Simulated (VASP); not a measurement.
Set up this calculation in VASP 6.6.1, as the native input.

```
Task                   : single point
Functional             : LDA
Potentials or basis    : VASP PAW LDA potentials, release 64 (Si)
Cutoff                 : 500 eV
k mesh                 : 21 × 21 × 10
Occupations            : gaussian, width 0.1 eV
Spin                   : no spin polarisation
Dipole correction      : no
Further INCAR settings : ALGO = Normal; EDIFF = 1e-06; NBANDS = 11
```

The structure of Si lies in POSCAR:

```
Si
1.0
    2.2944981969      0.0000000000      0.0000000000
   -1.1472490984      1.9870937275      0.0000000000
    0.0000000000      0.0000000000      3.9157965049
Si
2
Direct
    0.3333333333      0.6666666667      0.2500000000
    0.6666666667      0.3333333333      0.7500000000
```

This isn't the form of Si at room conditions, which is diamond.

One way to write it, as run:

INCAR

```
SYSTEM = Si
PREC = Accurate
ENCUT = 500
EDIFF = 1E-6
ISMEAR = 0
SIGMA = 0.1
LREAL = .False.
LASPH = .True.
NELM = 120
ALGO = Normal
ISIF = 2
LWAVE = .False.
LCHARG = .False.
GGA = CA
NBANDS = 11
GGA_COMPAT = .False.
```

KPOINTS

```
regular mesh
0
Gamma
  21 21 10
  0 0 0
```

Potentials or basis: VASP PAW LDA potentials, release 64 (Si).

Command:

```sh
$ cat potpaw_LDA.64/Si/POTCAR > POTCAR
$ mpirun -np 1 vasp_std > vasp.out
```

Results of the run:

| Property | Result |
| --- | --- |
| Pressure | 112.8 GPa |
| Band gap on the k mesh | zero (bands 4 and 5 overlap by 15.95 eV) |

Caveat: the cell stands under pressure.

Run time: 64 s on 1 thread of Intel Xeon 8481C (shared host), peak memory 0.15 GiB.
